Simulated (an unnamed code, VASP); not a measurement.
P: VASP beside the unnamed code

The input INCAR:

```
ALGO = Normal
EDIFF = 1E-7
EDIFFG = -0.01
ENCUT = 600
GGA = PE
IBRION = 2
ISIF = 3
ISMEAR = 0
LASPH = True
LCHARG = False
LREAL = False
LWAVE = False
NELM = 80
NSW = 100
PREC = Accurate
SIGMA = 0.1
```

KPOINTS

```
k-points
0
Gamma
  12 12 4
```

File POSCAR:

```
P
1.0
    3.4782088739      0.0000000000      0.0000000000
   -1.7391044370      3.0122172445      0.0000000000
    0.0000000000      0.0000000000     14.0733043182
P
9
Direct
    0.5000000000      0.5000000000      0.0545731453
    0.5000000000      0.0000000000      0.7212398120
    0.0000000000      0.5000000000      0.3879064786
    0.5000000000      0.5000000000      0.6120935214
    0.5000000000      0.0000000000      0.2787601880
    0.0000000000      0.5000000000      0.9454268547
    0.0000000000      0.0000000000      0.5000000000
    0.0000000000      0.0000000000      0.1666666667
    0.0000000000      0.0000000000      0.8333333333
```

Input for the unnamed code:

```yaml
crystal:
  lattice:
    - [3.4782088739, 0.0, 0.0]
    - [-1.739104437, 3.0122172445, 0.0]
    - [0.0, 0.0, 14.0733043182]
  atoms:
    - { symbol: P, position: [0.5, 0.5, 0.0545731453] }
    - { symbol: P, position: [0.5, 0.0, 0.721239812] }
    - { symbol: P, position: [0.0, 0.5, 0.3879064786] }
    - { symbol: P, position: [0.5, 0.5, 0.6120935214] }
    - { symbol: P, position: [0.5, 0.0, 0.278760188] }
    - { symbol: P, position: [0.0, 0.5, 0.9454268547] }
    - { symbol: P, position: [0.0, 0.0, 0.5] }
    - { symbol: P, position: [0.0, 0.0, 0.1666666667] }
    - { symbol: P, position: [0.0, 0.0, 0.8333333333] }
basis:
  ecutwfc: 420
kpoints:
  mp_grid: { grid: [12, 12, 4] }
hamiltonian:
  xc: pbe
scf:
  occupations: { method: gaussian, width: 0.1 }
output:
  forces: true
  stress: true
  eigenvalues: true
relax:
  adjacent_minimum: "off"
  f_tol: 0.01
  max_steps: 80
  cell: { stress_tol: 0.05 }
```

Alike in both runs: task relaxation of cell and atoms; functional PBE; k mesh 12 × 12 × 4; occupations gaussian, width 0.1 eV; no spin polarisation.

```csv
,VASP,unnamed code
version,VASP 6.6.1,unnamed code
potentials or method,"VASP PAW PBE potentials, release 64 (P)","scalar-relativistic, plane waves, PAW"
plane-wave cutoff (eV),600,420
valence electrons in the cell,45,45
```

|  | VASP | unnamed code | unnamed code less VASP |
| --- | --- | --- | --- |
| gap on the k mesh at the Fermi level, each at its own relaxed structure (eV) | none | none | - |
| relaxed volume (Å³/atom) | 16.43 | 16.47 | +0.040 |
| relaxed length of the cell vector where the two differ most in proportion (Å) | 14.203 | 14.222 | +0.0194 |

A gap of «none» marks a metal or a gap that the smearing closes.

Cost of the runs:

|  | VASP | unnamed code |
| --- | --- | --- |
| wall time | not given | 80 s |
| run on | 1 core | 1 thread |
| processor | Intel Xeon Platinum 8259CL (Skylake/Cascade Lake) | Arm Neoverse V2 |
| launch command | `mpirun -np 1 vasp_std > vasp.out` | `dft run input.yaml --threads 1 --pin off --max-ram 2560MiB --backend cpu --events-out ev --progress --plain --runs-dir out` |

Each run was timed once on a shared host, so it is rough. The unnamed code's time covers its whole relaxation, of 4 steps. The unnamed code was a development build. These times show the scale of the cost.
